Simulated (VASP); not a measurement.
# CuO (P6_3/mmc) in VASP: single point with r2SCAN+U

Aim: the single point of CuO with r2SCAN+U.

All numbers are computed with VASP 6.6.1; they aren't measurements. Logs are shortened: lines on timing, memory, paths and dates and some standing lists are left out, and cuts for length are marked.

## 1. The cell of the first run

The structure is hexagonal, space group P6_3/mmc (No. 194). Conventional cell: a = 3.180 Å, b = 3.180 Å, c = 4.431 Å, α = 90.00°, β = 90.00°, γ = 120.00°. Within 2.8 Å of Cu (site symmetry -3m) lie 6 O at 2.14 Å and 2 Cu at 2.22 Å. Within 2.9 Å of O (site symmetry -6m2) lie 6 Cu at 2.14 Å and 6 O at 2.88 Å.

## 2. Single point, r2SCAN+U

POSCAR reads:

```
CuO
1.0
    3.1795331000      0.0000000000      0.0000000000
   -1.5897665500      2.7535564400      0.0000000000
    0.0000000000      0.0000000000      4.4314907300
Cu O
2 2
Direct
    0.0000000000      0.0000000000      0.0000000000
    0.0000000000      0.0000000000      0.5000000000
    0.3333333333      0.6666666667      0.2500000000
    0.6666666667      0.3333333333      0.7500000000
```

INCAR.step1 reads:

```
SYSTEM = CuO
PREC = Accurate
ENCUT = 900
ISMEAR = -1
SIGMA = 0.05
LREAL = .FALSE.
LASPH = .TRUE.
NELM = 200
LMAXMIX = 4
LDAU = .TRUE.
LDAUTYPE = 2
LDAUL = 2 -1
LDAUU = 4.5 0
LDAUJ = 0 0
NBANDS = 33
GGA = PE
ALGO = Normal
EDIFF = 1E-5
LWAVE = .TRUE.
LCHARG = .FALSE.
GGA_COMPAT = .FALSE.
```

INCAR.step2 reads:

```
SYSTEM = CuO
PREC = Accurate
ENCUT = 900
EDIFF = 1E-6
ISMEAR = -1
SIGMA = 0.05
LREAL = .FALSE.
LASPH = .TRUE.
NELM = 200
ALGO = Normal
ISIF = 2
LWAVE = .FALSE.
LCHARG = .TRUE.
LMAXMIX = 4
LDAU = .TRUE.
LDAUTYPE = 2
LDAUL = 2 -1
LDAUU = 4.5 0
LDAUJ = 0 0
LDAUPRINT = 1
METAGGA = R2SCAN
LMIXTAU = .TRUE.
LELF = .TRUE.
LVHAR = .TRUE.
NBANDS = 33
ISTART = 1
GGA_COMPAT = .FALSE.
```

KPOINTS reads:

```
regular mesh
0
G
  10 10 6
  0 0 0
```

Potentials or basis: VASP PAW PBE potentials, release 64 (Cu_sv_GW, O).

Started as:

```
$ cat potpaw_PBE.64/Cu_sv_GW/POTCAR potpaw_PBE.64/O/POTCAR > POTCAR
$ cp INCAR.step1 INCAR
$ mpirun -np 1 vasp_std > vasp.out
$ cp INCAR.step2 INCAR
$ mpirun -np 1 vasp_std > vasp.out
```

OUTCAR:

```text
SYSTEM = CuO
   PREC = Accurate
   ENCUT = 900
   EDIFF = 1E-6
   ISMEAR = -1
   LREAL = .FALSE.
   LASPH = .TRUE.
   NELM = 200
   ISIF = 2
   METAGGA = R2SCAN
   ISTART = 1

 ion  position               nearest neighbor table
   1  0.000  0.000  0.000-   3 2.14   4 2.14   4 2.14   3 2.14   4 2.14   3 2.14   2 2.22   2 2.22

   2  0.000  0.000  0.500-   3 2.14   4 2.14   4 2.14   3 2.14   4 2.14   3 2.14   1 2.22   1 2.22

   3  0.333  0.667  0.250-   1 2.14   2 2.14   1 2.14   2 2.14   1 2.14   2 2.14
   4  0.667  0.333  0.750-   1 2.14   2 2.14   1 2.14   2 2.14   1 2.14   2 2.14

  LATTYP: Found a hexagonal cell.
 ALAT       =     3.1795331000
 C/A-ratio  =     1.3937551806

  Lattice vectors:

 A1 = (   3.1795331000,   0.0000000000,   0.0000000000)
 A2 = (  -1.5897665500,   2.7535564400,   0.0000000000)
 A3 = (   0.0000000000,   0.0000000000,   4.4314907300)

Analysis of symmetry for initial positions (statically):
=====================================================================
 Subroutine PRICEL returns:
 Original cell was already a primitive cell.

 Routine SETGRP: Setting up the symmetry group for a
 hexagonal supercell.

 Subroutine GETGRP returns: Found 24 space group operations
 (whereof 12 operations were pure point group operations)
 out of a pool of 24 trial point group operations.

The static configuration has the point symmetry D_3d.
 The point group associated with its full space group is D_6h.

Analysis of symmetry for dynamics (positions and initial velocities):
=====================================================================
 Subroutine PRICEL returns:
 Original cell was already a primitive cell.

 Routine SETGRP: Setting up the symmetry group for a
 hexagonal supercell.

 Subroutine GETGRP returns: Found 24 space group operations
 (whereof 12 operations were pure point group operations)
 out of a pool of 24 trial point group operations.

The dynamic configuration has the point symmetry D_3d.
 The point group associated with its full space group is D_6h.

 Subroutine INISYM returns: Found 24 space group operations
 (whereof 12 operations are pure point group operations),
 and found     1 'primitive' translations

----------------------------------------------------------------------------------------

                                     Primitive cell

  volume of cell :      38.7978

  direct lattice vectors                    reciprocal lattice vectors
     3.179533100  0.000000000  0.000000000     0.314511587  0.181583349  0.000000000
    -1.589766550  2.753556440  0.000000000     0.000000000  0.363166698  0.000000000
     0.000000000  0.000000000  4.431490730     0.000000000  0.000000000  0.225657699

  length of vectors
     3.179533100  3.179533103  4.431490730     0.363166698  0.363166698  0.225657699

  position of ions in fractional coordinates (direct lattice)
     0.000000000  0.000000000  0.000000000
     0.000000000  0.000000000  0.500000000
     0.333333333  0.666666667  0.250000000
     0.666666667  0.333333333  0.750000000

  ion indices of the primitive-cell ions
   primitive index   ion index
                 1           1
                 2           2
                 3           3
                 4           4

----------------------------------------------------------------------------------------

 KPOINTS: regular mesh

Automatic generation of k-mesh.
 Grid dimensions read from file:
 generate k-points for:   10   10    6

 Generating k-lattice:

  Cartesian coordinates                     Fractional coordinates (reciprocal lattice)
     0.031451159  0.018158335  0.000000000     0.100000000  0.000000000  0.000000000
     0.000000000  0.036316670  0.000000000     0.000000000  0.100000000  0.000000000
     0.000000000  0.000000000  0.037609616     0.000000000  0.000000000  0.166666667

  Length of vectors
[... 58 lines left out ...]
   NSW    =      0    number of steps for IOM
   IBRION =     -1    ionic relax: 0-MD 1-quasi-New 2-CG
   NFREE  =      0    steps in history (QN), initial steepest desc. (CG)
   ISIF   =      2    stress and relaxation
   ISYM   =      2    0-nonsym 1-usesym 2-fastsym
   POTIM  = 0.5000    time-step for ionic-motion
   TEBEG  =    0.0;   TEEND  =   0.0 temperature during run
   PSTRESS=    0.0 pullay stress
   NELECT =      50.0000    total number of electrons
   NUPDOWN=      -1.0000    fix difference up-down
   EMIN   =  10.00;   EMAX   =-10.00  energy-range for DOS
   EFERMI =   0.00;   METHOD = LEGACY
   ISMEAR =    -1;   SIGMA  =   0.05  broadening in eV -4-tet -1-fermi 0-gaus
   EFERMI_NEDOS =   21; number of points for ismear=-14 and -15
   IALGO  =     38    algorithm
   IMIX   =      4    mixing-type and parameters
     AMIX     =   0.40;   BMIX     =  1.00
     AMIX_MAG =   1.60;   BMIX_MAG =  1.00
  volume/ion in A,a.u.               =       9.70        65.46
  Fermi-wavevector in a.u.,A,eV,Ry     =   1.781541  3.366624 43.183363  3.173888
  Thomas-Fermi vector in A             =   2.846111
   LORBIT       =      0    0 simple, 1 ext, 2 COOP (PROOUT), +10 PAW based schemes
 LDA+U is selected, type is set to LDAUTYPE =  2
   angular momentum for each species LDAUL =     2   -1
   U (eV)           for each species LDAUU =   4.5  0.0
   J (eV)           for each species LDAUJ =   0.0  0.0
   METAGGA = R2SCAN    functional components
   LHFCALC =     F    Hartree Fock is set to
   AEXX    =    0.0000 exact exchange contribution
   IVDW    =     0    specifies the selected vdW correction
   LEPSILON=     F    determine dielectric tensor
   LRPA    =     F    only Hartree local field effects (RPA)
 non-spin polarized calculation
  energy-cutoff  :      900.00
  volume of cell :       38.80
 maximum number of plane-waves:      2402
 NGX is ok and might be reduce to    32

atom =   1  type =  1  l = 2

 onsite density matrix

spin component  1

  0.9027  0.0000  0.0000  0.0463  0.0000
  0.0000  0.8942  0.0000 -0.0000  0.0463
  0.0000  0.0000  0.9314  0.0000  0.0000
  0.0463 -0.0000  0.0000  0.8942 -0.0000
  0.0000  0.0463  0.0000 -0.0000  0.9027

spin component  2

  0.9027  0.0000  0.0000  0.0463  0.0000
  0.0000  0.8942  0.0000 -0.0000  0.0463
  0.0000  0.0000  0.9314  0.0000  0.0000
  0.0463 -0.0000  0.0000  0.8942 -0.0000
  0.0000  0.0463  0.0000 -0.0000  0.9027

 occupancies and eigenvectors

  o =  0.8519  v = -0.6738  0.0000  0.0000  0.7389  0.0000  0.0000  0.0000  0.0000  0.0000  0.0000      0.0000  0.0000  0.0000  0.0000  0.0000  0.0000  0.0000  0.0000  0.0000  0.0000
  o =  0.8519  v =  0.0000  0.0000  0.0000  0.0000  0.0000 -0.6738  0.0000  0.0000  0.7389  0.0000      0.0000  0.0000  0.0000  0.0000  0.0000  0.0000  0.0000  0.0000  0.0000  0.0000
  o =  0.8519  v =  0.0000  0.7389  0.0000  0.0000 -0.6738  0.0000  0.0000  0.0000  0.0000  0.0000      0.0000  0.0000  0.0000  0.0000  0.0000  0.0000  0.0000  0.0000  0.0000  0.0000
  o =  0.8519  v =  0.0000  0.0000  0.0000  0.0000  0.0000  0.0000  0.7389  0.0000  0.0000 -0.6738      0.0000  0.0000  0.0000  0.0000  0.0000  0.0000  0.0000  0.0000  0.0000  0.0000
  o =  0.9314  v =  0.0000  0.0000 -1.0000  0.0000  0.0000  0.0000  0.0000  0.0000  0.0000  0.0000      0.0000  0.0000  0.0000  0.0000  0.0000  0.0000  0.0000  0.0000  0.0000  0.0000
  o =  0.9314  v =  0.0000  0.0000  0.0000  0.0000  0.0000  0.0000  0.0000 -1.0000  0.0000  0.0000      0.0000  0.0000  0.0000  0.0000  0.0000  0.0000  0.0000  0.0000  0.0000  0.0000
  o =  0.9450  v = -0.7389  0.0000 -0.0000 -0.6738 -0.0000  0.0000  0.0000  0.0000  0.0000  0.0000      0.0000  0.0000  0.0000  0.0000  0.0000  0.0000  0.0000  0.0000  0.0000  0.0000
  o =  0.9450  v =  0.0000  0.0000  0.0000  0.0000  0.0000 -0.7389  0.0000 -0.0000 -0.6738 -0.0000      0.0000  0.0000  0.0000  0.0000  0.0000  0.0000  0.0000  0.0000  0.0000  0.0000
  o =  0.9450  v =  0.0000  0.0000  0.0000  0.0000  0.0000  0.0000 -0.6738 -0.0000  0.0000 -0.7389      0.0000  0.0000  0.0000  0.0000  0.0000  0.0000  0.0000  0.0000  0.0000  0.0000
  o =  0.9450  v =  0.0000 -0.6738 -0.0000  0.0000 -0.7389  0.0000  0.0000  0.0000  0.0000  0.0000      0.0000  0.0000  0.0000  0.0000  0.0000  0.0000  0.0000  0.0000  0.0000  0.0000

atom =   2  type =  1  l = 2

 onsite density matrix

spin component  1

  0.9027 -0.0000  0.0000 -0.0463  0.0000
 -0.0000  0.8942 -0.0000 -0.0000 -0.0463
  0.0000 -0.0000  0.9314 -0.0000  0.0000
 -0.0463 -0.0000 -0.0000  0.8942  0.0000
  0.0000 -0.0463  0.0000  0.0000  0.9027

spin component  2

  0.9027 -0.0000  0.0000 -0.0463  0.0000
 -0.0000  0.8942 -0.0000 -0.0000 -0.0463
  0.0000 -0.0000  0.9314 -0.0000  0.0000
 -0.0463 -0.0000 -0.0000  0.8942  0.0000
  0.0000 -0.0463  0.0000  0.0000  0.9027

 occupancies and eigenvectors

  o =  0.8519  v =  0.6738  0.0000 -0.0000  0.7389 -0.0000  0.0000  0.0000  0.0000  0.0000  0.0000      0.0000  0.0000  0.0000  0.0000  0.0000  0.0000  0.0000  0.0000  0.0000  0.0000
  o =  0.8519  v =  0.0000  0.0000  0.0000  0.0000  0.0000  0.6738  0.0000 -0.0000  0.7389 -0.0000      0.0000  0.0000  0.0000  0.0000  0.0000  0.0000  0.0000  0.0000  0.0000  0.0000
  o =  0.8519  v =  0.0000 -0.7389  0.0000 -0.0000 -0.6738  0.0000  0.0000  0.0000  0.0000  0.0000      0.0000  0.0000  0.0000  0.0000  0.0000  0.0000  0.0000  0.0000  0.0000  0.0000
  o =  0.8519  v =  0.0000  0.0000  0.0000  0.0000  0.0000  0.0000 -0.7389  0.0000 -0.0000 -0.6738      0.0000  0.0000  0.0000  0.0000  0.0000  0.0000  0.0000  0.0000  0.0000  0.0000
  o =  0.9314  v =  0.0000  0.0000  1.0000  0.0000 -0.0000  0.0000  0.0000  0.0000  0.0000  0.0000      0.0000  0.0000  0.0000  0.0000  0.0000  0.0000  0.0000  0.0000  0.0000  0.0000
  o =  0.9314  v =  0.0000  0.0000  0.0000  0.0000  0.0000  0.0000  0.0000  1.0000  0.0000 -0.0000      0.0000  0.0000  0.0000  0.0000  0.0000  0.0000  0.0000  0.0000  0.0000  0.0000
  o =  0.9450  v = -0.7389  0.0000 -0.0000  0.6738 -0.0000  0.0000  0.0000  0.0000  0.0000  0.0000      0.0000  0.0000  0.0000  0.0000  0.0000  0.0000  0.0000  0.0000  0.0000  0.0000
  o =  0.9450  v =  0.0000  0.0000  0.0000  0.0000  0.0000 -0.7389  0.0000 -0.0000  0.6738 -0.0000      0.0000  0.0000  0.0000  0.0000  0.0000  0.0000  0.0000  0.0000  0.0000  0.0000
  o =  0.9450  v =  0.0000  0.0000  0.0000  0.0000  0.0000  0.0000  0.6738 -0.0000 -0.0000 -0.7389      0.0000  0.0000  0.0000  0.0000  0.0000  0.0000  0.0000  0.0000  0.0000  0.0000
  o =  0.9450  v =  0.0000  0.6738 -0.0000 -0.0000 -0.7389  0.0000  0.0000  0.0000  0.0000  0.0000      0.0000  0.0000  0.0000  0.0000  0.0000  0.0000  0.0000  0.0000  0.0000  0.0000

 number of electron      50.0000006 magnetization

 Free energy of the ion-electron system (eV)
  ---------------------------------------------------
  ext. energy  EPLUGINS =         0.00000000
  ---------------------------------------------------
  free energy    TOTEN  =       -31.10915402 eV

  energy without entropy =      -31.08458605  energy(sigma->0) =      -31.09687003

 E-fermi :   4.9404     XC(G=0): -13.3343

 val. band max:        4.9376516641   @ k =   0.2000   0.2000   0.5000
 cond. band min:       4.9603326558   @ k =   0.1000   0.0000   0.3333
 fundamental gap:      0.0226809917
 Fermi energy:         4.9404417104

 k-point     1 :       0.0000    0.0000    0.0000
  band No.  band energies     occupation
      1    -109.7608      2.00000
      2    -109.7281      2.00000
      3     -65.8542      2.00000
      4     -65.5995      2.00000
      5     -65.5995      2.00000
      6     -65.5802      2.00000
[... 853 lines left out ...]
     32      18.9661      0.00000
     33      19.9404      0.00000

 [... further k-points ...]

------------------------ aborting loop because EDIFF is reached ----------------------------------------

  FORCE on cell =-STRESS in cart. coord.  units (eV):
  Direction    XX          YY          ZZ          XY          YZ          ZX
  --------------------------------------------------------------------------------------
  -------------------------------------------------------------------------------------
  Total       -4.7613491     -4.7613491      6.5296667      0.0000000      0.0000000      0.0000000
  in kB     -196.6225956   -196.6225961    269.6462707      0.0000000      0.0000000      0.0000000
  external PRESSURE =     -41.1996403 kB  Pullay stress =       0.0000000 kB

 VOLUME and BASIS-vectors are now :
 -----------------------------------------------------------------------------
  energy-cutoff  :      900.00
  volume of cell :       38.80
      direct lattice vectors                 reciprocal lattice vectors
     3.179533100  0.000000000  0.000000000     0.314511587  0.181583349  0.000000000
    -1.589766550  2.753556440  0.000000000     0.000000000  0.363166698  0.000000000
     0.000000000  0.000000000  4.431490730     0.000000000  0.000000000  0.225657699

 POSITION                                       TOTAL-FORCE (eV/Angst)
 -----------------------------------------------------------------------------------
      0.00000      0.00000      0.00000        -0.000000      0.000000     -0.000000
      0.00000      0.00000      2.21575         0.000000      0.000000     -0.000000
     -0.00000      1.83570      1.10787         0.000000     -0.000000      0.000000
      1.58977      0.91785      3.32362        -0.000000      0.000000      0.000000
 -----------------------------------------------------------------------------------
    total drift:                                0.000000     -0.000000      0.000000

  FREE ENERGIE OF THE ION-ELECTRON SYSTEM (eV)
  ---------------------------------------------------
  free  energy   TOTEN  =       -31.1091540190 eV

  energy  without entropy=      -31.0845860474  energy(sigma->0) =      -31.09687003
```

Wall time 11 min (1 thread of Intel Xeon Platinum 8259CL at 2.50GHz (Skylake/Cascade Lake), shared host); peak memory 0.33 GiB.

Results:

```yaml
Free_energy: -31.1092 eV
Pressure: -4.1 GPa
Band_gap_on_the_k_mesh: zero (bands 25 and 26 overlap by 1.16 eV)
```

Levels at points of the mesh, in eV from the Fermi level:
| k point | band 23 | band 24 | band 25 | band 26 | band 27 | band 28 |
| --- | --- | --- | --- | --- | --- | --- |
| (0.00, 0.00, 0.00) | -1.43 | -0.69 | 0.60 | 0.60 | 2.40 | 6.17 |
| (0.50, 0.00, 0.00) | -1.88 | -1.80 | 0.27 | 0.54 | 7.79 | 7.85 |
| (0.00, 0.00, 0.50) | -0.14 | -0.14 | -0.14 | -0.14 | 5.13 | 5.13 |
| (0.50, 0.00, 0.50) | -0.58 | -0.58 | -0.56 | -0.56 | 7.08 | 7.08 |

Eigenvalues of the final occupation matrices:
```
    site  spin  trace               eigenvalues
site 1 d     1   4.53  0.85 0.85 0.93 0.94 0.94
site 1 d     2   4.53  0.85 0.85 0.93 0.94 0.94
site 2 d     1   4.53  0.85 0.85 0.93 0.94 0.94
site 2 d     2   4.53  0.85 0.85 0.93 0.94 0.94
```

Caveat: the stress differs along the axes, from -20 to 27 GPa; the PAW data sets were made with another functional, which shifts forces and pressure a little; U without spin polarisation on a metal has little footing.

The gap in the log of VASP goes by the Fermi energy; the results here count the filled bands.